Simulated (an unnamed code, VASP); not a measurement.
## CaSe: VASP beside the unnamed code

```xyz
2
Lattice="3.6348 0.0000 0.0000 0.0000 3.6348 0.0000 0.0000 0.0000 3.6348" Properties=species:S:1:pos:R:3 pbc="T T T"
Ca    0.0000    0.0000    0.0000
Se    1.8174    1.8174    1.8174
```

Alike in both runs: task single point; functional PBE-based screened hybrid with a share of 0.5 of exact exchange and HFSCREEN = 0.3; k mesh 4 × 4 × 4; no spin polarisation.

```csv
,VASP,unnamed code
version,VASP 6.6.1,unnamed code
potentials or method,"VASP PAW PBE potentials, release 64 (Ca_sv, Se)",plane waves
plane-wave cutoff (eV),520,420
occupations,"gaussian, width 0.01 eV",fixed
valence electrons in the cell,16,26
```

The unnamed code gave:

| Quantity | Value |
| --- | --- |
| gap on the k mesh at the Fermi level (eV) | 1.99 |
| pressure (GPa) | 0.0 |

Task: Which values does VASP return?

Result: gap on the k mesh at the Fermi level (eV): 2.03; pressure (GPa): -0.1.

VASP's potentials were made for PBE, not for PBE-based screened hybrid. VASP's potentials hold 16 valence electrons a cell and the unnamed code's 26, so a difference there can come from the potentials and not from the codes. The unnamed code's warnings: stress exchange threshold loose, stress scf threshold loose.

The k mesh is coarse, so the values compare programs but aren't converged.

Run times:

|  | VASP | unnamed code |
| --- | --- | --- |
| wall time | not given | 15 s |
| run on | 1 core | 4 threads |
| processor | Intel Xeon Platinum 8375C (Ice Lake) | not recorded |
| launch command | `mpirun -np 1 vasp_std > vasp.out` | `dft run input.yaml --threads 4 --pin off --max-ram 3686MiB --backend cpu --events-out ev --progress --plain --runs-dir out` |

Each run was timed once on a host shared with other jobs, which can slow it. A time includes anything else that the run computed. The unnamed code was a development build.
